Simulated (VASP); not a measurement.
A run of VASP 6.6.1 is set up as follows.

Contents of INCAR:

```
PREC     = Accurate       # precision mode
ENCUT    = 450            # plane-wave cutoff, eV
EDIFF    = 1E-7           # SCF threshold, eV
ISMEAR   = 0              # smearing method
SIGMA    = 0.1            # smearing width, eV
LREAL    = F              # projectors in reciprocal space
LASPH    = T              # aspherical terms in the spheres
NELM     = 120            # most SCF steps
ALGO     = Normal         # electronic algorithm
ISIF     = 2              # what is computed and relaxed
LWAVE    = F              # write WAVECAR
LCHARG   = F              # write CHGCAR
LDIPOL   = T            
IDIPOL   = 3            
DIPOL    = 0.5 0.5 0.331
GGA      = PE             # functional
IBRION   = 2              # ionic algorithm
NSW      = 36             # ionic steps
EDIFFG   = -0.025         # ionic threshold
GGA_COMPAT= F            
NELMIN   = 4            
NELMDL   = -8
```

Contents of KPOINTS:

```
regular mesh
0
Gamma
  6 6 1
```

Contents of POSCAR:

```
Al
1.0
    5.7143028096      0.0000000000      0.0000000000
   -2.8571514048      4.9487313980      0.0000000000
    0.0000000000      0.0000000000     20.1016424764
Al
13
Selective dynamics
Direct
    0.3333333333      0.1666666667      0.1989887147  F F F
    0.3333333333      0.6666666667      0.1989887147  F F F
    0.8333333333      0.1666666667      0.1989887147  F F F
    0.8333333333      0.6666666667      0.1989887147  F F F
    0.1666666667      0.3333333333      0.3134533099  F F F
    0.1666666667      0.8333333333      0.3134533099  F F F
    0.6666666667      0.3333333333      0.3134533099  F F F
    0.6666666667      0.8333333333      0.3134533099  F F F
    0.0000000000      0.0000000000      0.4279074452  F F F
    0.0000000000      0.5000000000      0.4279074452  F F F
    0.5000000000      0.0000000000      0.4279074452  F F F
    0.5000000000      0.5000000000      0.4279074452  F F F
    0.0833333333      0.1666666667      0.5467747907  F F T
```

Potentials or basis: VASP PAW PBE potentials, release 64 (Al).

The run is started by

```bash
$ cat potpaw_PBE.64/Al/POTCAR > POTCAR
$ mpirun -np 1 vasp_std > vasp.out
```

(1) What does it give for the band gap on the k mesh?

## Answers

(1) zero (an odd number of electrons rules out a gap without spin polarisation).

Caveat: the relaxation stopped at its first step, so nothing moved.

Time and hardware: the PBE relaxation behind this (13 atoms in its input) took 7 min of wall time on one MPI rank of virtual AMD Turin. The host was shared with other jobs, which can slow a run.
